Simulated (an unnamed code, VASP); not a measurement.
ZnS: VASP beside the unnamed code

```
CELL_PARAMETERS angstrom
3.80874 0.00000 0.00000
-1.90437 3.29846 0.00000
0.00000 0.00000 12.46647
ATOMIC_POSITIONS crystal
Zn 0.00000 0.00000 0.00011
Zn 0.00000 0.00000 0.50011
Zn 0.33333 0.66667 0.25007
Zn 0.66667 0.33333 0.75007
S 0.01177 0.96784 0.18724
S 0.00000 0.00000 0.68724
S 0.33333 0.66667 0.43758
S 0.66667 0.33333 0.93758
```

Alike in both runs: task single point; functional r2SCAN; k mesh 6 × 6 × 2; occupations gaussian, width 0.05 eV; no spin polarisation.

|  | VASP | unnamed code |
| --- | --- | --- |
| version | VASP 6.6.1 | unnamed code |
| potentials or method | VASP PAW PBE potentials, release 64 (Zn, S) | scalar-relativistic, plane waves, PAW |
| plane-wave cutoff (eV) | 520 | 500 |
| valence electrons in the cell | 72 | 72 |

|  | VASP | unnamed code | unnamed code less VASP |
| --- | --- | --- | --- |
| gap on the k mesh at the Fermi level (eV) | 2.72 | 2.71 | -0.010 |
| least direct gap on the mesh (eV) | 2.72 | 2.71 | -0.010 |
| pressure (GPa) | 0.2 | 0.2 | -0.02 |
| traceless stress, the component that is largest in VASP (GPa) | -0.67 | -0.66 | +0.007 |
| rms of the force components (eV/Å) | 0.337 | 0.333 | -0.0039 |

VASP's potentials were made for PBE, not for r2SCAN. Atom by atom the forces differ by 0.006 eV/Å (rms over components). With one functional, cell and mesh, what is left measures potentials, basis and numerics.

Run times:

- unnamed code: 13 s of wall time on 2 threads of an Intel Xeon 6975P-C (Granite Rapids), started by `dft run input.yaml --threads 2 --pin off --max-ram 5120MiB --backend cpu --events-out ev --progress --plain --runs-dir out`.

Each time is that of a single run on a shared host, so it is rough. A time includes anything else that the run computed. The unnamed code was a development build. These times show the scale of the cost.
